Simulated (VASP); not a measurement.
# IrRh5 (P4/mmm) in VASP: single point with PBE

Aim: the single point of IrRh5 with PBE.

All numbers are computed with VASP 6.6.1; they aren't measurements. Logs are shortened: lines on timing, memory, paths and dates and some standing lists are left out, and cuts for length are marked.

## (1) The cell of the first run

The structure is tetragonal, space group P4/mmm (No. 123). Conventional cell: a = 2.714 Å, b = 2.714 Å, c = 11.506 Å, α = 90.00°, β = 90.00°, γ = 90.00°. Within 3.6 Å of Ir (site symmetry 4/mmm) lie 8 Rh at 2.71 Å and 4 Ir at 2.71 Å. Rh (site symmetry 4mm) has 12 Rh at 2.70 to 2.73 Å within 3.6 Å. Within 3.6 Å of Rh (site symmetry 4mm) lie 4 Ir at 2.71 Å and 8 Rh at 2.71 to 2.73 Å. Rh (site symmetry 4/mmm) has 12 Rh at 2.70 to 2.71 Å within 3.6 Å.

## (2) Single point, PBE

POSCAR

```
IrRh5
1.0
    2.7135658274      0.0000000000      0.0000000000
    0.0000000000      2.7135658274      0.0000000000
    0.0000000000      0.0000000000     11.5063823440
Ir Rh
1 5
Direct
    0.0000000000      0.0000000000      0.0000000000
    0.0000000000      0.0000000000      0.6654583147
    0.5000000000      0.5000000000      0.8339847107
    0.5000000000      0.5000000000      0.1660152893
    0.0000000000      0.0000000000      0.3345416853
    0.5000000000      0.5000000000      0.5000000000
```

INCAR.step1

```
ALGO     = Fast           # electronic algorithm
EDIFF    = 1E-7           # SCF threshold, eV
ENCUT    = 520            # plane-wave cutoff, eV
GGA      = PE             # functional
ISIF     = 2              # what is computed and relaxed
ISMEAR   = 0              # smearing method
LASPH    = True           # aspherical terms in the spheres
LCHARG   = True           # write CHGCAR
LMAXMIX  = 4              # l up to which the mixer works
LREAL    = False          # projectors in reciprocal space
LWAVE    = False          # write WAVECAR
NBANDS   = 51             # bands
NELM     = 100            # most SCF steps
PREC     = Accurate       # precision mode
SIGMA    = 0.1            # smearing width, eV
```

KPOINTS.step1

```
k-points
0
Gamma
  14 14 4
```

INCAR.step2

```
ALGO     = Fast           # electronic algorithm
EDIFF    = 1E-7           # SCF threshold, eV
ENCUT    = 520            # plane-wave cutoff, eV
GGA      = PE             # functional
ICHARG   = 11             # starting density
ISIF     = 2              # what is computed and relaxed
ISMEAR   = -5             # smearing method
LASPH    = True           # aspherical terms in the spheres
LCHARG   = False          # write CHGCAR
LMAXMIX  = 4              # l up to which the mixer works
LORBIT   = 11             # projections on sites
LREAL    = False          # projectors in reciprocal space
LWAVE    = False          # write WAVECAR
NEDOS    = 2001           # points of the DOS
NELM     = 100            # most SCF steps
PREC     = Accurate       # precision mode
SIGMA    = 0.1            # smearing width, eV
```

KPOINTS.step2

```
k-points
0
Gamma
  21 21 6
```

Potentials or basis: VASP PAW PBE potentials, release 64 (Ir, Rh_pv).

The run is started by

```sh
$ cat potpaw_PBE.64/Ir/POTCAR potpaw_PBE.64/Rh_pv/POTCAR > POTCAR
$ cp INCAR.step1 INCAR
$ cp KPOINTS.step1 KPOINTS
$ mpirun -np 1 vasp_std > vasp.out
$ cp INCAR.step2 INCAR
$ cp KPOINTS.step2 KPOINTS
$ mpirun -np 1 vasp_std > vasp.out
```

OUTCAR:

```text
EDIFF = 1E-7
   ENCUT = 520
   GGA = PE
   ICHARG = 11
   ISIF = 2
   ISMEAR = -5
   LASPH = True
   LORBIT = 11
   LREAL = False
   NELM = 100
   PREC = Accurate

 ion  position               nearest neighbor table
   1  0.000  0.000  0.000-   3 2.71   4 2.71   3 2.71   4 2.71   3 2.71   4 2.71   3 2.71   4 2.71

   2  0.000  0.000  0.665-   6 2.70   6 2.70   6 2.70   6 2.70   3 2.73   3 2.73   3 2.73   3 2.73

   3  0.500  0.500  0.834-   1 2.71   1 2.71   1 2.71   1 2.71   2 2.73   2 2.73   2 2.73   2 2.73

   4  0.500  0.500  0.166-   1 2.71   1 2.71   1 2.71   1 2.71   5 2.73   5 2.73   5 2.73   5 2.73

   5  0.000  0.000  0.335-   6 2.70   6 2.70   6 2.70   6 2.70   4 2.73   4 2.73   4 2.73   4 2.73

   6  0.500  0.500  0.500-   2 2.70   5 2.70   2 2.70   5 2.70   2 2.70   5 2.70   2 2.70   5 2.70

  LATTYP: Found a simple tetragonal cell.
 ALAT       =     2.7135658274
 C/A-ratio  =     4.2403181186

  Lattice vectors:

 A1 = (   2.7135658274,   0.0000000000,   0.0000000000)
 A2 = (   0.0000000000,   2.7135658274,   0.0000000000)
 A3 = (   0.0000000000,   0.0000000000,  11.5063823440)

Analysis of symmetry for initial positions (statically):
=====================================================================
 Subroutine PRICEL returns:
 Original cell was already a primitive cell.

 Routine SETGRP: Setting up the symmetry group for a
 simple tetragonal supercell.

 Subroutine GETGRP returns: Found 16 space group operations
 (whereof 16 operations were pure point group operations)
 out of a pool of 16 trial point group operations.

The static configuration has the point symmetry D_4h.

Analysis of symmetry for dynamics (positions and initial velocities):
=====================================================================
 Subroutine PRICEL returns:
 Original cell was already a primitive cell.

 Routine SETGRP: Setting up the symmetry group for a
 simple tetragonal supercell.

 Subroutine GETGRP returns: Found 16 space group operations
 (whereof 16 operations were pure point group operations)
 out of a pool of 16 trial point group operations.

The dynamic configuration has the point symmetry D_4h.

 Subroutine INISYM returns: Found 16 space group operations
 (whereof 16 operations are pure point group operations),
 and found     1 'primitive' translations

----------------------------------------------------------------------------------------

                                     Primitive cell

  volume of cell :      84.7266

  direct lattice vectors                    reciprocal lattice vectors
     2.713565827  0.000000000  0.000000000     0.368518792  0.000000000  0.000000000
     0.000000000  2.713565827  0.000000000     0.000000000  0.368518792  0.000000000
     0.000000000  0.000000000 11.506382344     0.000000000  0.000000000  0.086908289

  length of vectors
     2.713565827  2.713565827 11.506382344     0.368518792  0.368518792  0.086908289

  position of ions in fractional coordinates (direct lattice)
     0.000000000  0.000000000  0.000000000
     0.000000000  0.000000000  0.665458315
     0.500000000  0.500000000  0.833984711
     0.500000000  0.500000000  0.166015289
     0.000000000  0.000000000  0.334541685
     0.500000000  0.500000000  0.500000000

  ion indices of the primitive-cell ions
   primitive index   ion index
                 1           1
                 2           2
                 3           3
                 4           4
                 5           5
                 6           6

----------------------------------------------------------------------------------------

 KPOINTS: k-points

Automatic generation of k-mesh.
 Grid dimensions read from file:
 generate k-points for:   21   21    6

 Generating k-lattice:

  Cartesian coordinates                     Fractional coordinates (reciprocal lattice)
     0.017548514  0.000000000  0.000000000     0.047619048  0.000000000  0.000000000
     0.000000000  0.017548514  0.000000000     0.000000000  0.047619048  0.000000000
     0.000000000  0.000000000  0.014484715     0.000000000  0.000000000  0.166666667

  Length of vectors
     0.017548514  0.017548514  0.014484715

  Shift w.r.t. Gamma in fractional coordinates (k-lattice)
     0.000000000  0.000000000  0.000000000

 TETIRR: Found   3963 inequivalent tetrahedra from    15876

 Subroutine IBZKPT returns following result:
 ===========================================

 Found    264 irreducible k-points:

 Following reciprocal coordinates:
            Coordinates               Weight
  0.000000  0.000000  0.000000      1.000000
  0.047619  0.000000  0.000000      4.000000
  0.095238  0.000000  0.000000      4.000000
  0.142857  0.000000  0.000000      4.000000
  0.190476  0.000000  0.000000      4.000000
  0.238095  0.000000  0.000000      4.000000
[... 16 lines left out ...]
  0.142857  0.095238  0.000000      8.000000
  0.190476  0.095238  0.000000      8.000000
 [... further k-points ...]
   k-points           NKPTS =    264   k-points in BZ     NKDIM =    264   number of bands    NBANDS=     50
   number of dos      NEDOS =   2001   number of ions     NIONS =      6
   total plane-waves  NPLWV =  36000
   dimension x,y,z NGX =    20 NGY =   20 NGZ =   90
   dimension x,y,z NGXF=    40 NGYF=   40 NGZF=  180
   ions per type =               1   5
   NGX,Y,Z   is equivalent  to a cutoff of  12.25, 12.25, 13.00 a.u.
   NGXF,Y,Z  is equivalent  to a cutoff of  24.51, 24.51, 26.01 a.u.
 SYSTEM =  unknown system
   PREC   = accura    normal or accurate (medium, high low for compatibility)
   ISTART =      0    job   : 0-new  1-cont  2-samecut
   ICHARG =     11    charge: 1-file 2-atom 10-const
   ISPIN  =      1    spin polarized calculation?
   LNONCOLLINEAR =      F non collinear calculations
   LSORBIT =      F    spin-orbit coupling
   LASPH  =      T    aspherical Exc in radial PAW
   ENCUT  =  520.0 eV  38.22 Ry    6.18 a.u.   5.05  5.05 21.39*2*pi/ulx,y,z
   NELM   =    100;   NELMIN=  2; NELMDL=  0     # of ELM steps
   EDIFF  = 0.1E-06   stopping-criterion for ELM
   LREAL  =      F    real-space projection
   EDIFFG = 0.1E-05   stopping-criterion for IOM
   NSW    =      0    number of steps for IOM
   IBRION =     -1    ionic relax: 0-MD 1-quasi-New 2-CG
   NFREE  =      0    steps in history (QN), initial steepest desc. (CG)
   ISIF   =      2    stress and relaxation
   ISYM   =      2    0-nonsym 1-usesym 2-fastsym
   POTIM  = 0.5000    time-step for ionic-motion
   TEBEG  =    0.0;   TEEND  =   0.0 temperature during run
   PSTRESS=    0.0 pullay stress
   NELECT =      84.0000    total number of electrons
   NUPDOWN=      -1.0000    fix difference up-down
   EMIN   =  10.00;   EMAX   =-10.00  energy-range for DOS
   EFERMI =   0.00;   METHOD = LEGACY
   ISMEAR =    -5;   SIGMA  =   0.10  broadening in eV -4-tet -1-fermi 0-gaus
   EFERMI_NEDOS =   21; number of points for ismear=-14 and -15
   IALGO  =     68    algorithm
   IMIX   =      4    mixing-type and parameters
     AMIX     =   0.40;   BMIX     =  1.00
     AMIX_MAG =   1.60;   BMIX_MAG =  1.00
  volume/ion in A,a.u.               =      14.12        95.29
  Fermi-wavevector in a.u.,A,eV,Ry     =   1.632406  3.084799 36.256100  2.664748
  Thomas-Fermi vector in A             =   2.724382
   LORBIT       =     11    0 simple, 1 ext, 2 COOP (PROOUT), +10 PAW based schemes
   GGA     = PE    functional components
   LHFCALC =     F    Hartree Fock is set to
   AEXX    =    0.0000 exact exchange contribution
   IVDW    =     0    specifies the selected vdW correction
   LEPSILON=     F    determine dielectric tensor
   LRPA    =     F    only Hartree local field effects (RPA)
 non-spin polarized calculation
 RMM-DIIS sequential band-by-band and
 Fermi weights with tetrahedron method with Bloechl corrections
  energy-cutoff  :      520.00
  volume of cell :       84.73
 maximum number of plane-waves:      2310

 number of electron      84.0000042 magnetization

 Free energy of the ion-electron system (eV)
  ---------------------------------------------------
  ext. energy  EPLUGINS =         0.00000000
  ---------------------------------------------------
  free energy    TOTEN  =       -45.18882189 eV

  energy without entropy =      -45.18882189  energy(sigma->0) =      -45.18882189

 E-fermi :  11.2334     XC(G=0): -13.8860

 val. band max:       11.3439892423   @ k =   0.2381   0.0952   0.0000
 cond. band min:      11.1771776088   @ k =   0.4286   0.0000   0.5000
 fundamental gap:     -0.1668116336
 Fermi energy:        11.2333726270

 k-point     1 :       0.0000    0.0000    0.0000
  band No.  band energies     occupation
      1     -35.7120      2.00000
      2     -35.6376      2.00000
      3     -35.5176      2.00000
      4     -35.3593      2.00000
      5     -35.3593      2.00000
      6     -35.3460      2.00000
[... 42 lines left out ...]
     49      12.2753      0.00000
     50      12.2753      0.00000

 k-point     2 :       0.0476    0.0000    0.0000
  band No.  band energies     occupation
      1     -35.7089      2.00000
      2     -35.6370      2.00000
      3     -35.5204      2.00000
      4     -35.3672      2.00000
      5     -35.3578      2.00000
      6     -35.3526      2.00000
[... 42 lines left out ...]
     49      11.9569      0.00000
     50      12.2531      0.00000

 k-point     3 :       0.0952    0.0000    0.0000
  band No.  band energies     occupation
      1     -35.6998      2.00000
      2     -35.6355      2.00000
      3     -35.5293      2.00000
      4     -35.3921      2.00000
      5     -35.3719      2.00000
      6     -35.3597      2.00000
[... 1102 lines left out ...]
     49      13.2771      0.00000
     50      13.4786      0.00000

 k-point    24 :       0.1905    0.0952    0.0000
  band No.  band energies     occupation
      1     -35.6569      2.00000
      2     -35.6303      2.00000
      3     -35.5663      2.00000
      4     -35.4816      2.00000
      5     -35.4427      2.00000
      6     -35.4366      2.00000
[... 42 lines left out ...]
     49      13.7895      0.00000
     50      14.0007      0.00000

 [... further k-points ...]

------------------------ aborting loop because EDIFF is reached ----------------------------------------

  FORCE on cell =-STRESS in cart. coord.  units (eV):
  Direction    XX          YY          ZZ          XY          YZ          ZX
  --------------------------------------------------------------------------------------
  -------------------------------------------------------------------------------------
  Total        0.0071186      0.0071186     -0.1982962      0.0000000      0.0000000     -0.0000000
  in kB        0.1346128      0.1346128     -3.7497765      0.0000000      0.0000000     -0.0000000
  external PRESSURE =      -1.1601836 kB  Pullay stress =       0.0000000 kB

 VOLUME and BASIS-vectors are now :
 -----------------------------------------------------------------------------
  energy-cutoff  :      520.00
  volume of cell :       84.73
      direct lattice vectors                 reciprocal lattice vectors
     2.713565827  0.000000000  0.000000000     0.368518792  0.000000000  0.000000000
     0.000000000  2.713565827  0.000000000     0.000000000  0.368518792  0.000000000
     0.000000000  0.000000000 11.506382344     0.000000000  0.000000000  0.086908289

 POSITION                                       TOTAL-FORCE (eV/Angst)
 -----------------------------------------------------------------------------------
      0.00000      0.00000      0.00000         0.000000      0.000000      0.000000
      0.00000      0.00000      7.65702         0.000000     -0.000000     -0.001616
      1.35678      1.35678      9.59615        -0.000000     -0.000000     -0.017371
      1.35678      1.35678      1.91024         0.000000     -0.000000      0.017371
      0.00000      0.00000      3.84936        -0.000000      0.000000      0.001616
      1.35678      1.35678      5.75319         0.000000      0.000000      0.000000
 -----------------------------------------------------------------------------------
    total drift:                                0.000000     -0.000000      0.000000

  FREE ENERGIE OF THE ION-ELECTRON SYSTEM (eV)
  ---------------------------------------------------
  free  energy   TOTEN  =       -45.1888218898 eV

  energy  without entropy=      -45.1888218898  energy(sigma->0) =      -45.18882189

 total charge

# of ion       s       p       d       tot
------------------------------------------
    1        0.688   0.675   6.913   8.276
    2        0.401   6.283   7.056  13.741
    3        0.398   6.303   7.066  13.767
    4        0.398   6.303   7.066  13.767
    5        0.401   6.283   7.056  13.741
    6        0.404   6.289   7.055  13.749
--------------------------------------------------
tot          2.691  32.135  42.214  77.040
```

Wall time 38 min (1 thread of Intel Xeon 8259CL, shared host); peak memory 0.84 GiB.

Results:

| Property | Result |
| --- | --- |
| Valence electrons inside the program's atomic spheres | Ir 8.28; Rh 13.74, 13.77, 13.75 (each value once) |

Caveat: spin-orbit coupling is left out, which moves the levels of the heavy elements.
